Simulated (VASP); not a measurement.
# Al6W (P1) in VASP: relaxation of cell and atoms with PBE

Aim: the relaxation of cell and atoms of Al6W with PBE.

Program: VASP 6.6.1. These are calculated values, not measurements. Logs are shortened: lines on timing, memory, paths and dates and some standing lists are left out, and cuts for length are marked.

## 1. The cell of the first run

The typed cell holds 7 atoms: a = 3.757 Å, b = 5.517 Å, c = 5.544 Å, α = 88.85°, β = 90.90°, γ = 91.29°.

## 2. Relaxation of cell and atoms, PBE

INCAR

```
SYSTEM = Al6W
PREC = Accurate
ENCUT = 500
EDIFF = 1E-7
ISMEAR = 0
SIGMA = 0.2
LREAL = .FALSE.
LASPH = .TRUE.
NELM = 120
ALGO = Normal
ISIF = 3
LWAVE = .FALSE.
LCHARG = .FALSE.
GGA = PE
IBRION = 2
NSW = 80
EDIFFG = -0.025
GGA_COMPAT = .FALSE.
NELMIN = 4
```

KPOINTS

```
regular mesh
0
G
  6 4 4
  0 0 0
```

POSCAR

```
Al6W
1.0
   -0.0415900222     -0.0289710568      3.7563507173
    5.5167439771      0.0552598900     -0.0622681351
    0.0552598900      5.5434220919     -0.0433751555
Al W
6 1
Direct
    0.0737801779      0.7730416642      0.7204646412
    0.0053339306      0.2490015813      0.2140127041
   -0.0726385196      0.2210855869      0.7895907376
   -0.0373421193      0.7651912636      0.2598625862
    0.5037845289      0.4780856598      0.9964109240
    0.5333557254      1.0124657038      0.4978657528
    0.4937262761      0.5011285404      0.5217926541
```

Potentials or basis: VASP PAW PBE potentials, release 64 (Al, W_sv).

On the command line:

```
$ cat potpaw_PBE.64/Al/POTCAR potpaw_PBE.64/W_sv/POTCAR > POTCAR
$ mpirun -np 1 vasp_std > vasp.out
```

OUTCAR:

```text
SYSTEM = Al6W
   PREC = Accurate
   ENCUT = 500
   EDIFF = 1E-7
   ISMEAR = 0
   LREAL = .FALSE.
   LASPH = .TRUE.
   NELM = 120
   ISIF = 3
   GGA = PE
   IBRION = 2
   NSW = 80
   EDIFFG = -0.025
   NELMIN = 4

 ion  position               nearest neighbor table
   1  0.074  0.773  0.720-   6 2.48   7 2.49   3 2.58   4 2.58   6 2.71   5 2.75   7 2.84   4 3.03
                             5 3.07   3 3.10
   2  0.005  0.249  0.214-   3 2.37   5 2.54   5 2.56   4 2.68   6 2.69   6 2.84   7 2.85   4 2.87
                             7 2.98   3 3.21
   3  0.927  0.221  0.790-   2 2.37   6 2.46   5 2.47   1 2.58   7 2.68   5 2.80   7 3.00   6 3.07
                             1 3.10   2 3.21
   4  0.963  0.765  0.260-   6 2.54   1 2.58   2 2.68   7 2.69   5 2.74   6 2.84   7 2.86   2 2.87
                             5 3.02   1 3.03
   5  0.504  0.478  0.996-   3 2.47   2 2.54   2 2.56   7 2.63   4 2.74   1 2.75   3 2.80   7 2.92
                             4 3.02   1 3.07
   6  0.533  0.012  0.498-   3 2.46   1 2.48   4 2.54   2 2.69   7 2.71   1 2.71   7 2.82   2 2.84
                             4 2.84   3 3.07
   7  0.494  0.501  0.522-   1 2.49   5 2.63   3 2.68   4 2.69   6 2.71   6 2.82   1 2.84   2 2.85
                             4 2.86   5 2.92   2 2.98   3 3.00

  LATTYP: Found a triclinic cell.
 ALAT       =     5.5438672016
 B/A-ratio  =     1.3966090623
 C/A-ratio  =     1.5940681887
 COS(alpha) =     0.0022500117
 COS(beta)  =     0.6465063753
 COS(gamma) =     0.7017183353

  Lattice vectors:

 A1 = (  -0.0552598900,  -5.5434220919,   0.0433751555)
 A2 = (   5.4614840871,  -5.4881622019,  -0.0188929796)
 A3 = (  -5.6135938893,  -5.6276530387,   3.8619940079)

Analysis of symmetry for initial positions (statically):
=====================================================================
 Subroutine PRICEL returns:
 Original cell was already a primitive cell.

 Routine SETGRP: Setting up the symmetry group for a
 triclinic supercell.

 Subroutine GETGRP returns: Found  1 space group operations
 (whereof  1 operations were pure point group operations)
 out of a pool of  2 trial point group operations.

The static configuration has the point symmetry C_1 .

Analysis of symmetry for dynamics (positions and initial velocities):
=====================================================================
 Subroutine PRICEL returns:
 Original cell was already a primitive cell.

 Routine SETGRP: Setting up the symmetry group for a
 triclinic supercell.

 Subroutine GETGRP returns: Found  1 space group operations
 (whereof  1 operations were pure point group operations)
 out of a pool of  2 trial point group operations.

The dynamic configuration has the point symmetry C_1 .

[... 134 lines left out ...]
   LHFCALC =     F    Hartree Fock is set to
   AEXX    =    0.0000 exact exchange contribution
   IVDW    =     0    specifies the selected vdW correction
   LEPSILON=     F    determine dielectric tensor
   LRPA    =     F    only Hartree local field effects (RPA)
 conjugate gradient relaxation of ions
 non-spin polarized calculation
 Gauss-broadening in eV      SIGMA  =   0.20
  energy-cutoff  :      500.00
  volume of cell :      114.84
 maximum number of plane-waves:      2932
   NGX = 13   NGY = 21   NGZ = 21

--------------------------------------- Ionic step        1  -------------------------------------------

 number of electron      32.0000003 magnetization

 Free energy of the ion-electron system (eV)
  ---------------------------------------------------
  ext. energy  EPLUGINS =         0.00000000
  ---------------------------------------------------
  free energy    TOTEN  =       -34.38605582 eV

  energy without entropy =      -34.33435330  energy(sigma->0) =      -34.36020456

------------------------ aborting loop because EDIFF is reached ----------------------------------------

  FORCE on cell =-STRESS in cart. coord.  units (eV):
  Direction    XX          YY          ZZ          XY          YZ          ZX
  --------------------------------------------------------------------------------------
  -------------------------------------------------------------------------------------
  Total        5.5779244      8.6500629      4.7851841      0.8368089     -0.6298145     -0.4414568
  in kB       77.8178818    120.6774286     66.7583255     11.6743601     -8.7865717     -6.1587846
  external PRESSURE =      88.4178786 kB  Pullay stress =       0.0000000 kB
[... 104 lines left out ...]
  FREE ENERGIE OF THE ION-ELECTRON SYSTEM (eV)
  ---------------------------------------------------
  free  energy   TOTEN  =       -35.3150032453 eV

  energy  without entropy=      -35.2625189600  energy(sigma->0) =      -35.28876110

[... ionic steps 4 to 15 ...]

--------------------------------------- Ionic step       16  -------------------------------------------

 number of electron      31.9999995 magnetization

------------------------ aborting loop because EDIFF is reached ----------------------------------------
[... 77 lines left out ...]
--------------------------------------- Ionic step       18  -------------------------------------------

 number of electron      31.9999995 magnetization

 Free energy of the ion-electron system (eV)
  ---------------------------------------------------
  ext. energy  EPLUGINS =         0.00000000
  ---------------------------------------------------
  free energy    TOTEN  =       -36.00677537 eV

  energy without entropy =      -35.95629061  energy(sigma->0) =      -35.98153299

 E-fermi :   7.9098     XC(G=0): -10.4268

 val. band max:        7.8634462573   @ k =   0.0000   0.0000   0.0000
 cond. band min:       7.9153358261   @ k =   0.0000   0.2500   0.0000
 fundamental gap:      0.0518895687
 Fermi energy:         7.9097792447

 k-point     1 :       0.0000    0.0000    0.0000
  band No.  band energies     occupation
      1     -65.9947      2.00000
      2     -30.2983      2.00000
      3     -30.1816      2.00000
      4     -30.1811      2.00000
      5      -2.8629      2.00000
      6       0.6252      2.00000
[... 541 lines left out ...]
     19       8.7948      0.00000
     20       9.7037      0.00000

 [... further k-points ...]

------------------------ aborting loop because EDIFF is reached ----------------------------------------

  FORCE on cell =-STRESS in cart. coord.  units (eV):
  Direction    XX          YY          ZZ          XY          YZ          ZX
  --------------------------------------------------------------------------------------
  -------------------------------------------------------------------------------------
  Total        0.0063814     -0.0175180     -0.0044208     -0.0132018     -0.0033573     -0.0120636
  in kB        0.0860736     -0.2362846     -0.0596286     -0.1780671     -0.0452841     -0.1627148
  external PRESSURE =      -0.0699465 kB  Pullay stress =       0.0000000 kB
[... 22 lines left out ...]
  FREE ENERGIE OF THE ION-ELECTRON SYSTEM (eV)
  ---------------------------------------------------
  free  energy   TOTEN  =       -36.0067753681 eV

  energy  without entropy=      -35.9562906127  energy(sigma->0) =      -35.98153299

 reached required accuracy - stopping structural energy minimisation
```

Wall time 32 min (1 thread of Intel Xeon 8259CL, shared host); peak memory 0.28 GiB.

Results:

- Free energy: -36.0068 eV
- Relaxed volume: 16.97 Å³/atom
- Relaxed cell: a = 3.763 Å, b = 5.618 Å, c = 5.619 Å, α = 89.94°, β = 90.00°, γ = 89.99°
- Space group after relaxing (to 0.1 Å): P4/mmm (No. 123)
- Energy gained by relaxing: 231.5 meV/atom
- Ionic steps: 18
- Pressure after relaxing: 0.0 GPa
- Largest force after relaxing: 0.016 eV/Å
- Band gap on the k mesh: zero (bands 16 and 17 overlap by 1.94 eV)

Forces in eV/Å, atoms in the order of the input:
```
Al   0.015  0.002 -0.006
Al   0.003  0.001  0.000
Al   0.006 -0.004  0.002
Al  -0.014  0.007  0.003
Al  -0.001  0.001  0.002
Al  -0.001 -0.012  0.000
W   -0.008  0.005 -0.002
```

Step by step:
| step | energy change (eV) | largest force (eV/Å) | pressure (GPa) | volume (Å³) |
| --- | --- | --- | --- | --- |
| 1 | 0.0000 | 3.0441 | 8.84 | 114.84 |
| 2 | -0.8760 | 1.0947 | -7.63 | 130.53 |
| 3 | -0.9289 | 1.2751 | -5.13 | 127.02 |
| 4 | -1.3756 | 0.8645 | -1.30 | 121.00 |
| 5 | -1.4618 | 0.7466 | 2.10 | 117.24 |
| 6 | -1.5701 | 0.4585 | 0.08 | 118.95 |
| 7 | -1.5744 | 0.4285 | -0.33 | 119.36 |
| 8 | -1.6057 | 0.2311 | -0.02 | 118.86 |
| 9 | -1.6106 | 0.2164 | 0.21 | 118.58 |
| 10 | -1.6166 | 0.0998 | -0.18 | 118.96 |
| 11 | -1.6172 | 0.0840 | -0.33 | 119.12 |
| 12 | -1.6187 | 0.0693 | 0.31 | 118.46 |
| 13 | -1.6188 | 0.0652 | 0.22 | 118.55 |
| 14 | -1.6199 | 0.0423 | 0.03 | 118.76 |
| 15 | -1.6200 | 0.0441 | -0.05 | 118.84 |
| 16 | -1.6204 | 0.0363 | -0.01 | 118.79 |
| 17 | -1.6205 | 0.0342 | 0.01 | 118.77 |
| 18 | -1.6207 | 0.0161 | -0.01 | 118.78 |

Final structure:
```
Al W
1.0
     0.00007   -0.00067    3.76327
     5.61758    0.00349    0.00074
     0.00282    5.61881    0.00107
Al W
6 1
Direct
  0.00022 0.75707 0.75741
  0.00001 0.24246 0.24244
  0.99993 0.24171 0.75823
  0.99986 0.75860 0.24161
  0.49992 0.50002 0.00001
  0.50001 0.00003 0.50047
  0.50005 0.50011 0.49983
```

Caveat: spin-orbit coupling is left out, which moves the levels of the heavy elements.

The gap in the log of VASP goes by the Fermi energy; the results here count the filled bands.